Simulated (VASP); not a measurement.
# PbS2 (I4/mcm) in VASP: notebook

PbS2 is run at these levels: PBEsol; tasks: single point.

Program: VASP 6.6.1. These are calculated values, not measurements. Logs are shortened: lines on timing, memory, paths and dates and some standing lists are left out, and cuts for length are marked.

## Step 1: The cell of the first run

The structure is tetragonal, space group I4/mcm (No. 140). The conventional cell has a = 6.150 Å, b = 6.150 Å, c = 7.553 Å, α = 90.00°, β = 90.00°, γ = 90.00°. Pb (site symmetry 422) has 8 S at 3.10 Å and 2 Pb at 3.78 Å within 4.1 Å. S (site symmetry m2m) has 1 S at 2.07 Å within 2.7 Å.

## Step 2: Single point, PBEsol

INCAR

```
SYSTEM = PbS2
  PREC = Accurate
  ENCUT = 500
  EDIFF = 1E-6
  ISMEAR = -1
  SIGMA = 0.1
  LREAL = .False.
  LASPH = .True.
  NELM = 120
  ALGO = Normal
  ISIF = 2
  LWAVE = .False.
  LCHARG = .False.
  GGA = PS
  NBANDS = 35
  GGA_COMPAT = .False.
```

KPOINTS

```
Automatic mesh
0
Gamma
  4 4 4
  0 0 0
```

POSCAR

```
PbS2
1.0
    5.7596481447     -0.0000001257     -0.0000001917
   -0.8070201066      5.7028295870     -0.0000001917
   -2.4763138744     -2.8514145640      4.3486608663
Pb S
2 4
Direct
    0.7500000000      0.7500000000      0.0000000000
    0.2500000000      0.2500000000      0.0000000000
    0.1190320000      0.6190320000      0.7380640000
    0.8809680000      0.3809680000      0.2619360000
    0.6190320000      0.8809680000      0.5000000000
    0.3809680000      0.1190320000      0.5000000000
```

Potentials or basis: VASP PAW PBE potentials, release 64 (Pb_d, S).

Run with:

```console
> cat potpaw_PBE.64/Pb_d/POTCAR potpaw_PBE.64/S/POTCAR > POTCAR
> mpirun -np 1 vasp_std > vasp.out
```

OUTCAR:

```text
SYSTEM = PbS2
   PREC = Accurate
   ENCUT = 500
   EDIFF = 1E-6
   ISMEAR = -1
   LREAL = .False.
   LASPH = .True.
   NELM = 120
   ISIF = 2
   GGA = PS

 ion  position               nearest neighbor table
   1  0.750  0.750  0.000-   6 3.10   6 3.10   3 3.10   5 3.10   4 3.10   4 3.10   5 3.10   3 3.10
                             2 3.78   2 3.78
   2  0.250  0.250  0.000-   5 3.10   5 3.10   4 3.10   6 3.10   3 3.10   3 3.10   6 3.10   4 3.10
                             1 3.78   1 3.78
   3  0.119  0.619  0.738-   4 2.07   1 3.10   2 3.10   2 3.10   1 3.10
   4  0.881  0.381  0.262-   3 2.07   2 3.10   1 3.10   1 3.10   2 3.10
   5  0.619  0.881  0.500-   6 2.07   2 3.10   2 3.10   1 3.10   1 3.10
   6  0.381  0.119  0.500-   5 2.07   1 3.10   1 3.10   2 3.10   2 3.10

  LATTYP: Found a body centered tetragonal cell.
 ALAT       =     6.1499349043
 C/A-ratio  =     1.2281751505

  Lattice vectors:

 A1 = (   5.7596481447,  -0.0000001257,  -0.0000001917)
 A2 = (  -0.8070201066,   5.7028295870,  -0.0000001917)
 A3 = (  -2.4763138744,  -2.8514145640,   4.3486608663)

Analysis of symmetry for initial positions (statically):
=====================================================================
 Subroutine PRICEL returns:
 Original cell was already a primitive cell.

 Routine SETGRP: Setting up the symmetry group for a
 body centered tetragonal supercell.

 Subroutine GETGRP returns: Found 16 space group operations
 (whereof  8 operations were pure point group operations)
 out of a pool of 16 trial point group operations.

The static configuration has the point symmetry C_4h.
 The point group associated with its full space group is D_4h.

Analysis of symmetry for dynamics (positions and initial velocities):
=====================================================================
 Subroutine PRICEL returns:
 Original cell was already a primitive cell.

 Routine SETGRP: Setting up the symmetry group for a
 body centered tetragonal supercell.

 Subroutine GETGRP returns: Found 16 space group operations
 (whereof  8 operations were pure point group operations)
 out of a pool of 16 trial point group operations.

The dynamic configuration has the point symmetry C_4h.
 The point group associated with its full space group is D_4h.

 Subroutine INISYM returns: Found 16 space group operations
 (whereof  8 operations are pure point group operations),
 and found     1 'primitive' translations

[... 89 lines left out ...]
   NELM   =    120;   NELMIN=  2; NELMDL= -5     # of ELM steps
   EDIFF  = 0.1E-05   stopping-criterion for ELM
   LREAL  =      F    real-space projection
   EDIFFG = 0.1E-04   stopping-criterion for IOM
   NSW    =      0    number of steps for IOM
   IBRION =     -1    ionic relax: 0-MD 1-quasi-New 2-CG
   NFREE  =      0    steps in history (QN), initial steepest desc. (CG)
   ISIF   =      2    stress and relaxation
   ISYM   =      2    0-nonsym 1-usesym 2-fastsym
   POTIM  = 0.5000    time-step for ionic-motion
   TEBEG  =    0.0;   TEEND  =   0.0 temperature during run
   PSTRESS=    0.0 pullay stress
   NELECT =      52.0000    total number of electrons
   NUPDOWN=      -1.0000    fix difference up-down
   EMIN   =  10.00;   EMAX   =-10.00  energy-range for DOS
   EFERMI =   0.00;   METHOD = LEGACY
   ISMEAR =    -1;   SIGMA  =   0.10  broadening in eV -4-tet -1-fermi 0-gaus
   EFERMI_NEDOS =   21; number of points for ismear=-14 and -15
   IALGO  =     38    algorithm
   IMIX   =      4    mixing-type and parameters
     AMIX     =   0.40;   BMIX     =  1.00
     AMIX_MAG =   1.60;   BMIX_MAG =  1.00
  volume/ion in A,a.u.               =      23.81       160.65
  Fermi-wavevector in a.u.,A,eV,Ry     =   1.168948  2.208992 18.591548  1.366440
  Thomas-Fermi vector in A             =   2.305428
   LORBIT       =      0    0 simple, 1 ext, 2 COOP (PROOUT), +10 PAW based schemes
   GGA     = PS    functional components
   LHFCALC =     F    Hartree Fock is set to
   AEXX    =    0.0000 exact exchange contribution
   IVDW    =     0    specifies the selected vdW correction
   LEPSILON=     F    determine dielectric tensor
   LRPA    =     F    only Hartree local field effects (RPA)
 non-spin polarized calculation
  energy-cutoff  :      500.00
  volume of cell :      142.84
 maximum number of plane-waves:      3669
   NGX = 21   NGY = 21   NGZ = 21

 number of electron      52.0000010 magnetization

 Free energy of the ion-electron system (eV)
  ---------------------------------------------------
  ext. energy  EPLUGINS =         0.00000000
  ---------------------------------------------------
  free energy    TOTEN  =       -27.46379810 eV

  energy without entropy =      -27.44793852  energy(sigma->0) =      -27.45586831

 E-fermi :   5.8358     XC(G=0):  -9.9471

 val. band max:        5.6476816818   @ k =   0.5000   0.5000   0.5000
 cond. band min:       5.9036122130   @ k =   0.5000   0.5000   0.2500
 fundamental gap:      0.2559305311
 Fermi energy:         5.8358033013

 k-point     1 :       0.0000    0.0000    0.0000
  band No.  band energies     occupation
      1     -11.3021      2.00000
      2     -11.2856      2.00000
      3     -11.2856      2.00000
      4     -11.2469      2.00000
      5     -11.2088      2.00000
      6     -11.1907      2.00000
[... 483 lines left out ...]
     34       9.4472      0.00000
     35      10.1795      0.00000

------------------------ aborting loop because EDIFF is reached ----------------------------------------

  FORCE on cell =-STRESS in cart. coord.  units (eV):
  Direction    XX          YY          ZZ          XY          YZ          ZX
  --------------------------------------------------------------------------------------
  -------------------------------------------------------------------------------------
  Total       -1.7987944     -1.8280690     -1.7089661     -0.1034350      0.0000000      0.0000000
  in kB      -20.1767046    -20.5050721    -19.1691198     -1.1602092      0.0000001      0.0000001
  external PRESSURE =     -19.9502988 kB  Pullay stress =       0.0000000 kB

 VOLUME and BASIS-vectors are now :
 -----------------------------------------------------------------------------
  energy-cutoff  :      500.00
  volume of cell :      142.84
      direct lattice vectors                 reciprocal lattice vectors
     5.759648145 -0.000000126 -0.000000192     0.173621721  0.024569600  0.114977923
    -0.807020107  5.702829587 -0.000000192     0.000000008  0.175351554  0.114977923
    -2.476313874 -2.851414564  4.348660866     0.000000008  0.000000009  0.229955859

 POSITION                                       TOTAL-FORCE (eV/Angst)
 -----------------------------------------------------------------------------------
      3.71447      4.27712     -0.00000        -0.000000      0.000000      0.000000
      1.23816      1.42571     -0.00000        -0.000000      0.000000      0.000000
     -1.64167      1.42571      3.20959         0.000000      0.000000      0.150243
      4.11798      1.42571      1.13907        -0.000000     -0.000000     -0.150243
      1.61629      3.59830      2.17433         0.113436     -0.098514      0.000000
      0.86002     -0.74689      2.17433        -0.113436      0.098514      0.000000
 -----------------------------------------------------------------------------------
    total drift:                                0.000000     -0.000000     -0.000000

  FREE ENERGIE OF THE ION-ELECTRON SYSTEM (eV)
  ---------------------------------------------------
  free  energy   TOTEN  =       -27.4637980988 eV

  energy  without entropy=      -27.4479385246  energy(sigma->0) =      -27.45586831
```

Run time: 65 s. Hardware: 1 thread of AMD EPYC (Zen 3), shared host; peak memory 0.24 GiB.

Results:

```yaml
Free_energy: -27.4638 eV
Pressure: -2.0 GPa
Largest_force: 0.150 eV/Å
Band_gap_on_the_k_mesh: zero (bands 26 and 27 overlap by 0.08 eV)
```

Forces on the atoms (eV/Å):
```
Pb   0.000  0.000  0.000
Pb   0.000  0.000  0.000
S    0.000  0.000  0.150
S    0.000  0.000 -0.150
S    0.113 -0.099  0.000
S   -0.113  0.099  0.000
```

Caveat: semilocal functionals underestimate gaps, and a narrow one can read as zero; the PAW data sets were made with another functional, which shifts forces and pressure a little; spin-orbit coupling is left out, which moves the levels of the heavy elements.

## Step 3: Single point, PBEsol

INCAR

```
  PREC = Accurate
  ENCUT = 500
  EDIFF = 1E-6
  ISMEAR = -1
  SIGMA = 0.1
  LREAL = False
  LASPH = True
  NELM = 120
  ALGO = Normal
  ISIF = 2
  LWAVE = False
  LCHARG = True
  GGA = PS
  LELF = True
  LVHAR = True
  NBANDS = 35
  GGA_COMPAT = False
```

KPOINTS

```
regular mesh
0
Gamma
  5 5 5
```

POSCAR is that of step 2.

Potentials or basis: VASP PAW PBE potentials, release 64 (Pb_d, S).

Run with:

```console
> cat potpaw_PBE.64/Pb_d/POTCAR potpaw_PBE.64/S/POTCAR > POTCAR
> mpirun -np 1 vasp_std > vasp.out
```

Run time: 56 s. Hardware: 1 thread of Intel Xeon 8481C, shared host; peak memory 0.28 GiB.

It converged, with:

| Property | Result |
| --- | --- |
| Free energy | -27.4736 eV |
| Pressure | -2.0 GPa |
| Largest force | 0.146 eV/Å |
| Band gap on the k mesh | 0.73 eV (least direct gap 1.04 eV) |

Forces on the atoms (eV/Å):
```
Pb   0.000  0.000  0.000
Pb   0.000  0.000  0.000
S    0.000  0.000  0.146
S    0.000  0.000 -0.146
S    0.110 -0.096  0.000
S   -0.110  0.096  0.000
```

Stress tensor (GPa, compression positive):
```
-2.00 -0.09  0.00
-0.09 -2.02  0.00
 0.00  0.00 -1.92
```

Levels at points of the mesh, in eV from the valence-band top:
```csv
k point,band 24,band 25,band 26,band 27,band 28,band 29
"(0.00, 0.00, 0.00)",-3.06,-3.06,-0.06,3.14,3.14,3.31
```

Caveat: the PAW data sets were made with another functional, which shifts forces and pressure a little; spin-orbit coupling is left out, which moves the levels of the heavy elements.

## Step 4: Single point, PBEsol

INCAR

```
SYSTEM = PbS2
  PREC = Accurate
  ENCUT = 500
  EDIFF = 1E-6
  ISMEAR = -1
  SIGMA = 0.1
  LREAL = .False.
  LASPH = .True.
  NELM = 120
  ALGO = Normal
  ISIF = 2
  LWAVE = .False.
  LCHARG = .True.
  GGA = PS
  LELF = .True.
  LVHAR = .True.
  NBANDS = 35
  GGA_COMPAT = .False.
```

KPOINTS

```
Automatic mesh
0
Gamma
  3 3 3
  0 0 0
```

POSCAR is that of step 3.

Run with:

```console
> cat potpaw_PBE.64/Pb_d/POTCAR potpaw_PBE.64/S/POTCAR > POTCAR
> mpirun -np 1 vasp_std > vasp.out
```

Run time: 23 s. Hardware: 1 thread of Intel Xeon 8481C, shared host; peak memory 0.25 GiB.

Results (log left out):

```
Free energy            : -27.5228 eV
Pressure               : -2.0 GPa
Largest force          : 0.149 eV/Å
Band gap on the k mesh : 0.91 eV (least direct gap 1.31 eV)
```

Forces in eV/Å, atoms in the order of the input:
```
Pb   0.000  0.000  0.000
Pb   0.000  0.000  0.000
S    0.000  0.000  0.149
S    0.000  0.000 -0.149
S    0.112 -0.097  0.000
S   -0.112  0.097  0.000
```

Stress tensor (GPa, compression positive):
```
-2.09 -0.27  0.00
-0.27 -2.17  0.00
 0.00  0.00 -1.85
```

Levels at points of the mesh, in eV from the valence-band top:
```tsv
k point	band 24	band 25	band 26	band 27	band 28	band 29
(0.00, 0.00, 0.00)	-3.04	-3.04	-0.05	3.15	3.15	3.33
```

Caveat: the k points lie up to 0.44 Å⁻¹ apart; the PAW data sets were made with another functional, which shifts forces and pressure a little; spin-orbit coupling is left out, which moves the levels of the heavy elements.

## Step 5: The runs side by side

| k mesh | gap on the mesh (eV) | pressure (GPa) | largest force (eV/Å) |
| --- | --- | --- | --- |
| 4 × 4 × 4 | none | -2.0 | 0.15 |
| 5 × 5 × 5 | 0.73 | -2.0 | 0.15 |
| 3 × 3 × 3 | 0.91 | -2.0 | 0.15 |

Alike in all rows: task single point; level PBEsol; potentials or basis VASP PAW PBE potentials, release 64 (Pb_d, S); no spin polarisation; cell as given; cutoff (eV) 500; smearing fermi-dirac 0.1 eV.

Caveats: some runs use coarse meshes; the PAW data sets were made with another functional, which shifts forces and pressure a little; spin-orbit coupling is left out, which moves the levels of the heavy elements; semilocal functionals underestimate gaps, and a narrow one can read as zero (at least some runs).

Absolute energies hang on the potentials; compare differences alone.

The gap in the log of VASP goes by the Fermi energy; the results here count the filled bands.